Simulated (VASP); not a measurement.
# MgCd3O4 (P4/mmm) in VASP: single point with PBE

Aim: the single point of MgCd3O4 with PBE.

Program: VASP 6.6.1. These are calculated values, not measurements. Logs are shortened: lines on timing, memory, paths and dates and some standing lists are left out, and cuts for length are marked.

## (1) The cell of the first run

Symmetry: P4/mmm, No. 123, tetragonal system. Conventional cell: a = 3.308 Å, b = 3.308 Å, c = 9.330 Å, α = 90.00°, β = 90.00°, γ = 90.00°. Mg (site symmetry 4/mmm) has 6 O at 2.17 to 2.34 Å within 2.9 Å. Cd (site symmetry 4mm) has 6 O at 2.27 to 2.40 Å within 3.0 Å. Within 3.1 Å of Cd (site symmetry 4/mmm) lie 6 O at 2.34 to 2.50 Å. Within 2.9 Å of O (site symmetry 4mm) lie 1 Mg at 2.17 Å and 5 Cd at 2.34 to 2.50 Å. Within 3.1 Å of O (site symmetry 4/mmm) lie 6 Cd at 2.34 to 2.40 Å. Within 3.0 Å of O (site symmetry 4/mmm) lie 2 Cd at 2.27 Å and 4 Mg at 2.34 Å.

## (2) Single point, PBE, collinear spin, ferromagnetic start

INCAR

```
SYSTEM = MgCd3O4
PREC     = Accurate       ! precision mode
ENCUT    = 840            ! plane-wave cutoff, eV
EDIFF    = 1E-6           ! SCF threshold, eV
ISMEAR   = 0              ! smearing method
SIGMA    = 0.1            ! smearing width, eV
LREAL    = .False.        ! projectors in reciprocal space
LASPH    = .True.         ! aspherical terms in the spheres
NELM     = 200            ! most SCF steps
ALGO     = Normal         ! electronic algorithm
ISIF     = 2              ! what is computed and relaxed
LWAVE    = .False.        ! write WAVECAR
LCHARG   = .False.        ! write CHGCAR
ISPIN    = 2              ! spin polarisation
MAGMOM   = 0 0 0 0 1 1 1 1 ! initial moments
LORBIT   = 11             ! projections on sites
GGA      = PE             ! functional
NBANDS   = 61             ! bands
GGA_COMPAT= .False.
```

KPOINTS

```
Automatic mesh
0
Gamma
  6 6 2
  0 0 0
```

POSCAR

```
MgCd3O4
1.0
    3.3076838000      0.0000000000      0.0000000000
    0.0000000000      3.3076838000      0.0000000000
    0.0000000000      0.0000000000      9.3304794000
Mg Cd O
1 3 4
Direct
    0.0000000000      0.0000000000      0.0000000000
    0.5000000000      0.5000000000      0.2433000000
    0.0000000000      0.0000000000      0.5000000000
    0.5000000000      0.5000000000      0.7567000000
    0.0000000000      0.0000000000      0.2322470000
    0.5000000000      0.5000000000      0.5000000000
    0.0000000000      0.0000000000      0.7677530000
    0.5000000000      0.5000000000      0.0000000000
```

Potentials or basis: VASP PAW PBE potentials, release 64 (Mg_sv, Cd_sv_GW, O).

Launch:

```console
> cat potpaw_PBE.64/Mg_sv/POTCAR potpaw_PBE.64/Cd_sv_GW/POTCAR potpaw_PBE.64/O/POTCAR > POTCAR
> mpirun -np 1 vasp_std > vasp.out
```

OUTCAR:

```text
SYSTEM = MgCd3O4
   PREC = Accurate
   ENCUT = 840
   EDIFF = 1E-6
   ISMEAR = 0
   LREAL = .False.
   LASPH = .True.
   NELM = 200
   ISIF = 2
   ISPIN = 2
   LORBIT = 11
   GGA = PE

 ion  position               nearest neighbor table
   1  0.000  0.000  0.000-
   2  0.500  0.500  0.243-   8 2.27
   3  0.000  0.000  0.500-
   4  0.500  0.500  0.757-   8 2.27
   5  0.000  0.000  0.232-
   6  0.500  0.500  0.500-
   7  0.000  0.000  0.768-
   8  0.500  0.500  0.000-   2 2.27   4 2.27

  LATTYP: Found a simple tetragonal cell.
 ALAT       =     3.3076838000
 C/A-ratio  =     2.8208498648

  Lattice vectors:

 A1 = (   3.3076838000,   0.0000000000,   0.0000000000)
 A2 = (   0.0000000000,   3.3076838000,   0.0000000000)
 A3 = (   0.0000000000,   0.0000000000,   9.3304794000)

Analysis of symmetry for initial positions (statically):
=====================================================================
 Subroutine PRICEL returns:
 Original cell was already a primitive cell.

 Routine SETGRP: Setting up the symmetry group for a
 simple tetragonal supercell.

 Subroutine GETGRP returns: Found 16 space group operations
 (whereof 16 operations were pure point group operations)
 out of a pool of 16 trial point group operations.

The static configuration has the point symmetry D_4h.

Analysis of symmetry for dynamics (positions and initial velocities):
=====================================================================
 Subroutine PRICEL returns:
 Original cell was already a primitive cell.

 Routine SETGRP: Setting up the symmetry group for a
 simple tetragonal supercell.

 Subroutine GETGRP returns: Found 16 space group operations
 (whereof 16 operations were pure point group operations)
 out of a pool of 16 trial point group operations.

The dynamic configuration has the point symmetry D_4h.

Analysis of structural, dynamic, and magnetic symmetry:
=====================================================================
 Subroutine PRICEL returns:
 Original cell was already a primitive cell.

 Routine SETGRP: Setting up the symmetry group for a
 simple tetragonal supercell.

 Subroutine GETGRP returns: Found 16 space group operations
 (whereof 16 operations were pure point group operations)
 out of a pool of 16 trial point group operations.

The overall configuration has the point symmetry D_4h.

 Subroutine INISYM returns: Found 16 space group operations
 (whereof 16 operations are pure point group operations),
 and found     1 'primitive' translations

----------------------------------------------------------------------------------------

                                     Primitive cell

  volume of cell :     102.0826

  direct lattice vectors                    reciprocal lattice vectors
     3.307683800  0.000000000  0.000000000     0.302326359  0.000000000  0.000000000
     0.000000000  3.307683800  0.000000000     0.000000000  0.302326359  0.000000000
     0.000000000  0.000000000  9.330479400     0.000000000  0.000000000  0.107175629

  length of vectors
     3.307683800  3.307683800  9.330479400     0.302326359  0.302326359  0.107175629

  position of ions in fractional coordinates (direct lattice)
     0.000000000  0.000000000  0.000000000
     0.500000000  0.500000000  0.243300000
     0.000000000  0.000000000  0.500000000
     0.500000000  0.500000000  0.756700000
     0.000000000  0.000000000  0.232247000
     0.500000000  0.500000000  0.500000000
     0.000000000  0.000000000  0.767753000
     0.500000000  0.500000000  0.000000000

  ion indices of the primitive-cell ions
   primitive index   ion index
                 1           1
[... 55 lines left out ...]
  0.500000  0.500000  0.500000      1.000000
   k-points           NKPTS =     20   k-points in BZ     NKDIM =     20   number of bands    NBANDS=     61
   number of dos      NEDOS =    301   number of ions     NIONS =      8
   total plane-waves  NPLWV =  92160
   dimension x,y,z NGX =    32 NGY =   32 NGZ =   90
   dimension x,y,z NGXF=    64 NGYF=   64 NGZF=  180
   ions per type =               1   3   4
   NGX,Y,Z   is equivalent  to a cutoff of  16.08, 16.08, 16.04 a.u.
   NGXF,Y,Z  is equivalent  to a cutoff of  32.17, 32.17, 32.07 a.u.
 SYSTEM =  MgCd3O4
   PREC   = accura    normal or accurate (medium, high low for compatibility)
   ISTART =      0    job   : 0-new  1-cont  2-samecut
   ICHARG =      2    charge: 1-file 2-atom 10-const
   ISPIN  =      2    spin polarized calculation?
   LNONCOLLINEAR =      F non collinear calculations
   LSORBIT =      F    spin-orbit coupling
   LASPH  =      T    aspherical Exc in radial PAW
   ENCUT  =  840.0 eV  61.74 Ry    7.86 a.u.   7.82  7.82 22.05*2*pi/ulx,y,z
   NELM   =    200;   NELMIN=  2; NELMDL= -5     # of ELM steps
   EDIFF  = 0.1E-05   stopping-criterion for ELM
   LREAL  =      F    real-space projection
   EDIFFG = 0.1E-04   stopping-criterion for IOM
   NSW    =      0    number of steps for IOM
   IBRION =     -1    ionic relax: 0-MD 1-quasi-New 2-CG
   NFREE  =      0    steps in history (QN), initial steepest desc. (CG)
   ISIF   =      2    stress and relaxation
   ISYM   =      2    0-nonsym 1-usesym 2-fastsym
   POTIM  = 0.5000    time-step for ionic-motion
   TEBEG  =    0.0;   TEEND  =   0.0 temperature during run
   PSTRESS=    0.0 pullay stress
   NELECT =      94.0000    total number of electrons
   NUPDOWN=      -1.0000    fix difference up-down
   EMIN   =  10.00;   EMAX   =-10.00  energy-range for DOS
   EFERMI =   0.00;   METHOD = LEGACY
   ISMEAR =     0;   SIGMA  =   0.10  broadening in eV -4-tet -1-fermi 0-gaus
   EFERMI_NEDOS =   21; number of points for ismear=-14 and -15
   IALGO  =     38    algorithm
   IMIX   =      4    mixing-type and parameters
     AMIX     =   0.40;   BMIX     =  1.00
     AMIX_MAG =   1.60;   BMIX_MAG =  1.00
  volume/ion in A,a.u.               =      12.76        86.11
  Fermi-wavevector in a.u.,A,eV,Ry     =   1.592698  3.009763 34.513727  2.536687
  Thomas-Fermi vector in A             =   2.691043
   LORBIT       =     11    0 simple, 1 ext, 2 COOP (PROOUT), +10 PAW based schemes
   GGA     = PE    functional components
   LHFCALC =     F    Hartree Fock is set to
   AEXX    =    0.0000 exact exchange contribution
   IVDW    =     0    specifies the selected vdW correction
   LEPSILON=     F    determine dielectric tensor
   LRPA    =     F    only Hartree local field effects (RPA)
 spin polarized calculation
 Gauss-broadening in eV      SIGMA  =   0.10
  energy-cutoff  :      840.00
  volume of cell :      102.08
 maximum number of plane-waves:      5666
 NGX is ok and might be reduce to    32

 number of electron      94.0000017 magnetization      -0.0235763

 number of electron      94.0000017 magnetization       0.0000062

 Free energy of the ion-electron system (eV)
  ---------------------------------------------------
  ext. energy  EPLUGINS =         0.00000000
  ---------------------------------------------------
  free energy    TOTEN  =       -34.85682733 eV

  energy without entropy =      -34.85372276  energy(sigma->0) =      -34.85527505

 E-fermi :   4.5216     XC(G=0): -11.4905

 val. band max:        4.4833709925   @ k =   0.5000   0.0000   0.0000
 cond. band min:       5.5545674006   @ k =   0.0000   0.0000   0.5000
 fundamental gap:      1.0711964081
 Fermi energy:         4.5215524115

 spin component 1

 k-point     1 :       0.0000    0.0000    0.0000
  band No.  band energies     occupation
      1     -96.5365      1.00000
      2     -96.0467      1.00000
      3     -96.0467      1.00000
      4     -69.5630      1.00000
      5     -57.6430      1.00000
      6     -57.6088      1.00000
[... 1229 lines left out ...]
     58      14.4761      0.00000
     59      14.4761      0.00000
 Fermi energy:         4.5215524115

 spin component 2

 k-point     1 :       0.0000    0.0000    0.0000
  band No.  band energies     occupation
      1     -96.5364      1.00000
      2     -96.0467      1.00000
      3     -96.0467      1.00000
      4     -69.5630      1.00000
      5     -57.6430      1.00000
      6     -57.6088      1.00000
[... 1229 lines left out ...]
     58      14.4762      0.00000
     59      14.4762      0.00000
 [bands above 59 left out]

------------------------ aborting loop because EDIFF is reached ----------------------------------------

  FORCE on cell =-STRESS in cart. coord.  units (eV):
  Direction    XX          YY          ZZ          XY          YZ          ZX
  --------------------------------------------------------------------------------------
  -------------------------------------------------------------------------------------
  Total       -0.0931938     -0.0931938     -0.0950720      0.0000000      0.0000000     -0.0000000
  in kB       -1.4626673     -1.4626673     -1.4921460      0.0000000      0.0000000     -0.0000000
  external PRESSURE =      -1.4724935 kB  Pullay stress =       0.0000000 kB

 VOLUME and BASIS-vectors are now :
 -----------------------------------------------------------------------------
  energy-cutoff  :      840.00
  volume of cell :      102.08
      direct lattice vectors                 reciprocal lattice vectors
     3.307683800  0.000000000  0.000000000     0.302326359  0.000000000  0.000000000
     0.000000000  3.307683800  0.000000000     0.000000000  0.302326359  0.000000000
     0.000000000  0.000000000  9.330479400     0.000000000  0.000000000  0.107175629

 POSITION                                       TOTAL-FORCE (eV/Angst)
 -----------------------------------------------------------------------------------
      0.00000      0.00000      0.00000        -0.000000     -0.000000      0.000000
      1.65384      1.65384      2.27011         0.000000      0.000000      0.015355
      0.00000      0.00000      4.66524        -0.000000     -0.000000      0.000000
      1.65384      1.65384      7.06037        -0.000000      0.000000     -0.015355
      0.00000      0.00000      2.16698        -0.000000     -0.000000     -0.007983
      1.65384      1.65384      4.66524        -0.000000     -0.000000      0.000000
      0.00000      0.00000      7.16350        -0.000000     -0.000000      0.007983
      1.65384      1.65384      0.00000        -0.000000     -0.000000      0.000000
 -----------------------------------------------------------------------------------
    total drift:                                0.000000     -0.000000     -0.000000

  FREE ENERGIE OF THE ION-ELECTRON SYSTEM (eV)
  ---------------------------------------------------
  free  energy   TOTEN  =       -34.8568273309 eV

  energy  without entropy=      -34.8537227649  energy(sigma->0) =      -34.85527505

 total charge

# of ion       s       p       d       f       tot
--------------------------------------------------
    1        2.061   5.982   0.023   0.000   8.066
    2        2.208   6.164   9.257   0.014  17.643
    3        2.205   6.144   9.256   0.012  17.617
    4        2.208   6.164   9.257   0.014  17.643
    5        1.564   3.380   0.000   0.000   4.944
    6        1.571   3.352   0.000   0.000   4.922
    7        1.564   3.380   0.000   0.000   4.944
    8        1.551   3.409   0.000   0.000   4.960
--------------------------------------------------
tot         14.930  37.976  27.794   0.041  80.740

 magnetization (x)

# of ion       s       p       d       f       tot
--------------------------------------------------
    1       -0.000   0.000   0.000   0.000  -0.000
    2        0.000   0.000  -0.000   0.000  -0.000
    3        0.000   0.000  -0.000   0.000  -0.000
    4        0.000   0.000  -0.000   0.000  -0.000
    5        0.000  -0.000   0.000   0.000  -0.000
    6       -0.000  -0.000   0.000   0.000  -0.000
    7        0.000  -0.000   0.000   0.000  -0.000
    8       -0.000  -0.000   0.000   0.000  -0.000
--------------------------------------------------
tot         -0.000  -0.000  -0.000   0.000  -0.000
```

Wall time 5.1 min (1 thread of Intel Xeon 6975P-C (Granite Rapids), shared host); peak memory 0.61 GiB.

Results:

```
Free energy                                           : -34.8568 eV
Pressure                                              : -0.1 GPa
Largest force                                         : 0.015 eV/Å
Band gap on the k mesh                                : zero (filled and empty bands overlap)
Net moment                                            : 0.00 μB per cell
Valence electrons inside the program's atomic spheres : Mg 8.07; Cd 17.64, 17.62 (each value once); O 4.94, 4.92, 4.96 (each value once)
```

Forces on the atoms (eV/Å):
```
Mg   0.000  0.000  0.000
Cd   0.000  0.000  0.015
Cd   0.000  0.000  0.000
Cd   0.000  0.000 -0.015
O    0.000  0.000 -0.008
O    0.000  0.000  0.000
O    0.000  0.000  0.008
O    0.000  0.000  0.000
```

Levels at points of the mesh, in eV from the Fermi level:
Spin up:
```tsv
k point	band 44	band 45	band 46	band 47	band 48	band 49	band 50	band 51
(0.00, 0.00, 0.00)	-1.91	-1.49	-1.13	-1.13	-0.22	2.98	3.55	5.30
(0.50, 0.00, 0.00)	-0.55	-0.20	-0.17	-0.04	4.03	4.35	5.03	5.80
(0.50, 0.50, 0.00)	-2.31	-2.14	-2.14	-1.89	3.74	3.86	6.03	8.00
(0.00, 0.00, 0.50)	-1.79	-1.79	-1.12	-1.12	1.03	1.74	3.91	5.53
(0.50, 0.00, 0.50)	-0.81	-0.56	-0.20	-0.18	4.16	4.75	4.79	5.80
(0.50, 0.50, 0.50)	-2.20	-2.16	-2.16	-1.96	3.88	4.77	4.77	7.46
```
Spin down:
```csv
k point,band 45,band 46,band 47,band 48,band 49,band 50
"(0.00, 0.00, 0.00)",-1.49,-1.13,-1.13,-0.22,2.98,3.55
"(0.50, 0.00, 0.00)",-0.20,-0.17,-0.04,4.03,4.35,5.03
"(0.50, 0.50, 0.00)",-2.14,-2.14,-1.89,3.74,3.86,6.03
"(0.00, 0.00, 0.50)",-1.79,-1.12,-1.12,1.03,1.74,3.91
"(0.50, 0.00, 0.50)",-0.56,-0.20,-0.18,4.16,4.75,4.79
"(0.50, 0.50, 0.50)",-2.16,-2.16,-1.96,3.88,4.77,4.77
```

Caveat: semilocal functionals underestimate gaps, and a narrow one can read as zero.

The gap in the log of VASP goes by the Fermi energy; the results here count the filled bands.